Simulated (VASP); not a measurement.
# OH2 in VASP: single point with PBE+D3(BJ)

Aim: the single point of OH2 with PBE+D3(BJ).

All numbers are computed with VASP 6.6.1; they aren't measurements. Logs are shortened: lines on timing, memory, paths and dates and some standing lists are left out, and cuts for length are marked.

## 1. The cell of the first run

The cell holds a molecule in a box, 3 atoms: a = 9.065 Å, b = 9.371 Å, c = 23.892 Å, α = 90.00°, β = 90.00°, γ = 118.92°.

## 2. Single point, PBE+D3(BJ)

INCAR

```
SYSTEM = H2O
PREC = Accurate ; ENCUT = 1000
EDIFF = 1E-6 ; ISMEAR = 0
SIGMA = 0.1 ; LREAL = .FALSE.
LASPH = .TRUE. ; NELM = 120
ALGO = Normal ; ISIF = 2
LWAVE = .FALSE. ; LCHARG = .TRUE.
LDIPOL = .TRUE. ; IDIPOL = 3
DIPOL = 0.5 0.5 0.663 ; GGA = PE
IVDW = 12 ; LELF = .TRUE.
LVHAR = .TRUE. ; LVACPOTAV = .TRUE.
NBANDS = 11 ; GGA_COMPAT = .FALSE.
NELMDL = -8
```

KPOINTS

```
Automatic mesh
0
G
  3 3 1
  0 0 0
```

POSCAR

```
H2O
1.0
    9.0651812798      0.0000000000      0.0000000000
   -4.5325906399      8.2023281398      0.0000000000
    0.0000000000      0.0000000000     23.8924415716
O H
1 2
Direct
    1.2017224714      0.8241222846      0.6683728480
    1.1319978795      0.7092865502      0.6586254099
    1.1274028677      0.8706672685      0.6618549998
```

Potentials or basis: VASP PAW PBE potentials, release 64 (O_h, H_h).

Command:

```
cat potpaw_PBE.64/O_h/POTCAR potpaw_PBE.64/H_h/POTCAR > POTCAR
mpirun -np 1 vasp_std > vasp.out
```

OUTCAR:

```text
SYSTEM = H2O
   PREC = Accurate
   ENCUT = 1000
   EDIFF = 1E-6
   ISMEAR = 0
   LREAL = .FALSE.
   LASPH = .TRUE.
   NELM = 120
   ISIF = 2
   GGA = PE
   IVDW = 12
   NELMDL = -8
 IVDW          = 12

 ion  position               nearest neighbor table
   1  0.202  0.824  0.668-   3 0.98   2 0.98
   2  0.132  0.709  0.659-   1 0.98
   3  0.127  0.871  0.662-   1 0.98

  LATTYP: Found a base centered orthorhombic cell.
 ALAT       =     9.0651812798
 B/A-ratio  =     1.8096335609
 C/A-ratio  =     2.6356275549

  Lattice vectors:

 A1 = (   4.5325906399,  -8.2023281398,   0.0000000000)
 A2 = (   4.5325906399,   8.2023281398,   0.0000000000)
 A3 = (   0.0000000000,   0.0000000000,  23.8924415716)

Analysis of symmetry for initial positions (statically):
=====================================================================
 Subroutine PRICEL returns:
 Original cell was already a primitive cell.

 Routine SETGRP: Setting up the symmetry group for a
 base centered orthorhombic supercell.

 Subroutine GETGRP returns: Found  1 space group operations
 (whereof  1 operations were pure point group operations)
 out of a pool of  8 trial point group operations.

The static configuration has the point symmetry C_1 .

Analysis of symmetry for dynamics (positions and initial velocities):
=====================================================================
 Subroutine PRICEL returns:
 Original cell was already a primitive cell.

 Routine SETGRP: Setting up the symmetry group for a
 base centered orthorhombic supercell.

 Subroutine GETGRP returns: Found  1 space group operations
 (whereof  1 operations were pure point group operations)
 out of a pool of  8 trial point group operations.

The dynamic configuration has the point symmetry C_1 .

 Subroutine INISYM returns: Found  1 space group operations
 (whereof  1 operations are pure point group operations),
 and found     1 'primitive' translations

----------------------------------------------------------------------------------------

                                     Primitive cell

  volume of cell :    1776.5366

  direct lattice vectors                    reciprocal lattice vectors
     9.065181280  0.000000000  0.000000000     0.110312190  0.060958303  0.000000000
    -4.532590640  8.202328140  0.000000000     0.000000000  0.121916605  0.000000000
     0.000000000  0.000000000 23.892441572     0.000000000  0.000000000  0.041854241

  length of vectors
     9.065181280  9.371369421 23.892441572     0.126034495  0.121916605  0.041854241

  position of ions in fractional coordinates (direct lattice)
     0.201722471  0.824122285  0.668372848
     0.131997879  0.709286550  0.658625410
     0.127402868  0.870667269  0.661855000

  ion indices of the primitive-cell ions
   primitive index   ion index
                 1           1
                 2           2
                 3           3

----------------------------------------------------------------------------------------

 KPOINTS: Automatic mesh

Automatic generation of k-mesh.
 Grid dimensions read from file:
 generate k-points for:    3    3    1

 Generating k-lattice:

  Cartesian coordinates                     Fractional coordinates (reciprocal lattice)
     0.036770730  0.020319434  0.000000000     0.333333333  0.000000000  0.000000000
     0.000000000  0.040638868  0.000000000     0.000000000  0.333333333  0.000000000
     0.000000000  0.000000000  0.041854241     0.000000000  0.000000000  1.000000000

  Length of vectors
     0.042011498  0.040638868  0.041854241

  Shift w.r.t. Gamma in fractional coordinates (k-lattice)
     0.000000000  0.000000000  0.000000000

 Subroutine IBZKPT returns following result:
 ===========================================

 Found      5 irreducible k-points:

 Following reciprocal coordinates:
            Coordinates               Weight
  0.000000  0.000000  0.000000      1.000000
  0.333333 -0.000000  0.000000      2.000000
  0.333333 -0.333333  0.000000      2.000000
  0.000000  0.333333  0.000000      2.000000
  0.333333  0.333333  0.000000      2.000000
   k-points           NKPTS =      5   k-points in BZ     NKDIM =      5   number of bands    NBANDS=     11
   number of dos      NEDOS =    301   number of ions     NIONS =      3
   total plane-waves  NPLWV = ******
   dimension x,y,z NGX =    96 NGY =   98 NGZ =  250
   dimension x,y,z NGXF=   192 NGYF=  196 NGZF=  500
   ions per type =               1   2
   NGX,Y,Z   is equivalent  to a cutoff of  17.61, 17.38, 17.40 a.u.
   NGXF,Y,Z  is equivalent  to a cutoff of  35.21, 34.77, 34.79 a.u.
 SYSTEM =  H2O
   PREC   = accura    normal or accurate (medium, high low for compatibility)
   ISTART =      0    job   : 0-new  1-cont  2-samecut
   ICHARG =      2    charge: 1-file 2-atom 10-const
   ISPIN  =      1    spin polarized calculation?
   LNONCOLLINEAR =      F non collinear calculations
   LSORBIT =      F    spin-orbit coupling
   LASPH  =      T    aspherical Exc in radial PAW
   ENCUT  = 1000.0 eV  73.50 Ry    8.57 a.u.  23.37 24.16 61.61*2*pi/ulx,y,z
   NELM   =    120;   NELMIN=  2; NELMDL= -8     # of ELM steps
   EDIFF  = 0.1E-05   stopping-criterion for ELM
   LREAL  =      F    real-space projection
   EDIFFG = 0.1E-04   stopping-criterion for IOM
   NSW    =      0    number of steps for IOM
   IBRION =     -1    ionic relax: 0-MD 1-quasi-New 2-CG
   NFREE  =      0    steps in history (QN), initial steepest desc. (CG)
   ISIF   =      2    stress and relaxation
   ISYM   =      2    0-nonsym 1-usesym 2-fastsym
   POTIM  = 0.5000    time-step for ionic-motion
   TEBEG  =    0.0;   TEEND  =   0.0 temperature during run
   PSTRESS=    0.0 pullay stress
   NELECT =       8.0000    total number of electrons
   NUPDOWN=      -1.0000    fix difference up-down
   EMIN   =  10.00;   EMAX   =-10.00  energy-range for DOS
   EFERMI =   0.00;   METHOD = LEGACY
   ISMEAR =     0;   SIGMA  =   0.10  broadening in eV -4-tet -1-fermi 0-gaus
   EFERMI_NEDOS =   21; number of points for ismear=-14 and -15
   IALGO  =     38    algorithm
   IMIX   =      4    mixing-type and parameters
     AMIX     =   0.40;   BMIX     =  1.00
     AMIX_MAG =   1.60;   BMIX_MAG =  1.00
  volume/ion in A,a.u.               =     592.18      3996.22
  Fermi-wavevector in a.u.,A,eV,Ry     =   0.270342  0.510872  0.994379  0.073085
  Thomas-Fermi vector in A             =   1.108691
   LORBIT       =      0    0 simple, 1 ext, 2 COOP (PROOUT), +10 PAW based schemes
   GGA     = PE    functional components
   LHFCALC =     F    Hartree Fock is set to
   AEXX    =    0.0000 exact exchange contribution
   IVDW    =    12    specifies the selected vdW correction
   LEPSILON=     F    determine dielectric tensor
   LRPA    =     F    only Hartree local field effects (RPA)
 non-spin polarized calculation
 Gauss-broadening in eV      SIGMA  =   0.10
  energy-cutoff  :     1000.00
  volume of cell :     1776.54
 maximum number of plane-waves:    127588
 NGX is ok and might be reduce to    96

 dipolmoment           0.000000      0.000000     -0.000009 electrons x Angstroem

 number of electron       8.0000000 magnetization

 dipolmoment           0.000000      0.000000      0.118788 electrons x Angstroem

 Free energy of the ion-electron system (eV)
  ---------------------------------------------------
  ext. energy  EPLUGINS =         0.00000000
  ---------------------------------------------------
  free energy    TOTEN  =       -14.29469899 eV

  energy without entropy =      -14.29469899  energy(sigma->0) =      -14.29469899

 E-fermi :  -6.6694     XC(G=0):  -0.3296

 val. band max:       -7.1835117458   @ k =   0.3333  -0.3333   0.0000
 cond. band min:      -1.0807995787   @ k =   0.0000   0.0000   0.0000
 fundamental gap:      6.1027121671
 Fermi energy:        -6.6694159167

 k-point     1 :       0.0000    0.0000    0.0000
  band No.  band energies     occupation
      1     -25.1848      2.00000
      2     -12.9562      2.00000
      3      -9.3190      2.00000
      4      -7.1835      2.00000
      5      -1.0808      0.00000
      6       0.0456      0.00000
      7       0.2337      0.00000
      8       0.7097      0.00000
      9       0.8824      0.00000
     10       0.9429      0.00000
     11       1.3372      0.00000

 k-point     2 :       0.3333   -0.0000    0.0000
  band No.  band energies     occupation
      1     -25.1848      2.00000
      2     -12.9562      2.00000
      3      -9.3190      2.00000
      4      -7.1835      2.00000
      5      -0.9620      0.00000
      6       0.2815      0.00000
      7       0.4857      0.00000
      8       0.5443      0.00000
      9       0.8081      0.00000
     10       1.0440      0.00000
     11       1.1186      0.00000

 k-point     3 :       0.3333   -0.3333    0.0000
  band No.  band energies     occupation
      1     -25.1848      2.00000
      2     -12.9562      2.00000
      3      -9.3190      2.00000
      4      -7.1835      2.00000
      5      -0.9437      0.00000
      6       0.2369      0.00000
      7       0.3755      0.00000
      8       0.4958      0.00000
      9       0.9872      0.00000
     10       1.0876      0.00000
     11       1.1362      0.00000

 k-point     4 :       0.0000    0.3333    0.0000
  band No.  band energies     occupation
      1     -25.1848      2.00000
      2     -12.9562      2.00000
      3      -9.3190      2.00000
      4      -7.1835      2.00000
      5      -0.9558      0.00000
      6       0.2199      0.00000
      7       0.3552      0.00000
      8       0.4783      0.00000
      9       0.9678      0.00000
     10       1.0534      0.00000
     11       1.1137      0.00000

 k-point     5 :       0.3333    0.3333    0.0000
  band No.  band energies     occupation
      1     -25.1848      2.00000
      2     -12.9562      2.00000
      3      -9.3190      2.00000
      4      -7.1835      2.00000
      5      -0.8721      0.00000
      6       0.2649      0.00000
      7       0.5219      0.00000
      8       0.7603      0.00000
      9       0.8583      0.00000
     10       0.9036      0.00000
     11       0.9320      0.00000

------------------------ aborting loop because EDIFF is reached ----------------------------------------

 vacuum level on the upper side and lower side of the slab       (xc-potential included)         0.020        -0.156

 Edisp (eV)   -0.00993

 E8    (eV) :    -0.0023

  FORCE on cell =-STRESS in cart. coord.  units (eV):
  Direction    XX          YY          ZZ          XY          YZ          ZX
  --------------------------------------------------------------------------------------
  -------------------------------------------------------------------------------------
  Total      -0.26945    -0.34683    -0.04649     0.05118    -0.05493    -0.05212
  in kB      -0.24300    -0.31279    -0.04193     0.04616    -0.04954    -0.04700
  external pressure =       -0.20 kB  Pullay stress =        0.00 kB

 VOLUME and BASIS-vectors are now :
 -----------------------------------------------------------------------------
  energy-cutoff  :     1000.00
  volume of cell :     1776.54
      direct lattice vectors                 reciprocal lattice vectors
     9.065181280  0.000000000  0.000000000     0.110312190  0.060958303  0.000000000
    -4.532590640  8.202328140  0.000000000     0.000000000  0.121916605  0.000000000
     0.000000000  0.000000000 23.892441572     0.000000000  0.000000000  0.041854241

 POSITION                                       TOTAL-FORCE (eV/Angst)
 -----------------------------------------------------------------------------------
     -1.90676      6.75972     15.96906        -0.310971     -0.201558     -0.148675
     -2.01832      5.81780     15.73617         0.046767      0.304015      0.088614
     -2.79145      7.14150     15.81333         0.264204     -0.102456      0.060061
 -----------------------------------------------------------------------------------
    total drift:                                0.000122      0.000156      0.001141

  FREE ENERGIE OF THE ION-ELECTRON SYSTEM (eV)
  ---------------------------------------------------
  free  energy   TOTEN  =       -14.3046339391 eV

  energy  without entropy=      -14.3046339391  energy(sigma->0) =      -14.30463394

 vacuum level on the upper side and lower side of the slab         0.216        -0.073
```

Wall time 21 min (1 thread of Intel Xeon Platinum 8375C at 2.90GHz (Ice Lake), shared host); peak memory 3.1 GiB.

What came out:

* Free energy: -14.3046 eV
* Largest force: 0.399 eV/Å
* Gap between the frontier levels: 6.10 eV
* Dispersion energy per atom: -0.003 eV
* Ionisation potential of the upper face: 7.40 eV

Forces on the atoms (eV/Å):
```
O   -0.311 -0.202 -0.149
H    0.047  0.304  0.089
H    0.264 -0.102  0.060
```

Levels at points of the mesh, in eV from the valence-band top:
```
           k point  band 1  band 2  band 3  band 4  band 5  band 6  band 7  band 8
(0.00, 0.00, 0.00)  -18.00   -5.77   -2.14    0.00    6.10    7.23    7.42    7.89
```
